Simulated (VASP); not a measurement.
RbBr:

```
CELL_PARAMETERS angstrom
0.00000 3.86950 3.86950
3.86950 0.00000 3.86950
3.86950 3.86950 0.00000
ATOMIC_POSITIONS crystal
Rb 0.00000 0.00000 0.00000
Br 0.25000 0.25000 0.25000
```

Base run:

- Program: VASP 6.6.1
- Functional: PBE
- Potentials or basis: VASP PAW PBE potentials, release 64 (Rb_sv, Br)
- Cutoff: 520 eV
- k mesh: 6 × 6 × 6
- Occupations: gaussian, width 0.01 eV
- Spin: no spin polarisation

Its results: band gap on the k mesh 4.08 eV (least direct gap 4.16 eV); pressure 0.2 GPa.

**Question.** The run is repeated on the same cell with these changes: functional from PBE to r2SCAN; further incar settings from ALGO = Normal; EDIFF = 1e-07; NBANDS = 15 to ALGO = Normal; EDIFF = 1e-06; NBANDS = 15. What comes out?

**Answer.** Band gap on the k mesh 4.65 eV (least direct gap 4.73 eV); pressure 0.0 GPa.

Caveats: the structure was generated, so it needn't be the stable form of RbBr; the PAW data sets were made with another functional, which shifts forces and pressure a little (at least some runs).

A k mesh can miss the band edges.

Wall time of the runs with 2 atoms in the input: PBE single point, 16 s; r2SCAN single point, 64 s. They ran on one MPI rank of Intel Xeon 6975P-C (Granite Rapids). Launch command: `mpirun -np 1 vasp_std > vasp.out`. This isn't a like-for-like benchmark. The hosts were shared with other jobs.
